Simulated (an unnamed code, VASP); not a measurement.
**LiH: VASP beside the unnamed code**

```
Li H
1.0
     1.98957   -1.98957    0.00000
     1.98957    0.00000   -1.98957
     8.82431    8.82431    8.82431
Li H
6 6
Direct
  0.00000 0.00000 0.33820
  0.33333 0.33333 0.18789
  0.66667 0.66667 0.48851
  0.00000 0.00000 0.78913
  0.33333 0.33333 0.63882
  0.66667 0.66667 0.03758
  0.66667 0.66667 0.26304
  0.00000 0.00000 0.11273
  0.33333 0.33333 0.41335
  0.66667 0.66667 0.71397
  0.00000 0.00000 0.56366
  0.33333 0.33333 0.86428
```

Alike in both runs: task single point; functional PBEsol; k mesh 9 × 9 × 2; occupations gaussian, width 0.05 eV; no spin polarisation.

|  | VASP | unnamed code |
| --- | --- | --- |
| version | VASP 6.6.1 | unnamed code |
| potentials or method | VASP PAW PBE potentials, release 64 (Li_sv, H) | scalar-relativistic, plane waves, PAW |
| plane-wave cutoff (eV) | 520 | 420 |
| valence electrons in the cell | 24 | 24 |

|  | VASP | unnamed code | unnamed code less VASP |
| --- | --- | --- | --- |
| gap on the k mesh at the Fermi level (eV) | 0.28 | 0.27 | -0.011 |
| least direct gap on the mesh (eV) | 0.62 | 0.62 | -0.002 |
| rms of the force components (eV/Å) | 0.264 | 0.263 | -0.0008 |

VASP's potentials were made for PBE, not for PBEsol. Atom by atom the forces differ by 0.001 eV/Å (rms over components).

Noted on VASP's run: the cutoff is under 1.25 times that of the potentials, so the pressure is a little rough.

Time and hardware:

- unnamed code: 2 s of wall time on 2 threads of an Intel Xeon at 2.6 GHz (Ice Lake), started by `dft run input.yaml --threads 2 --pin off --max-ram 5120MiB --backend cpu --events-out ev --progress --plain --runs-dir out`.

Each time is that of a single run on a shared host, so it is rough. A time includes anything else that the run computed. The unnamed code was a development build.
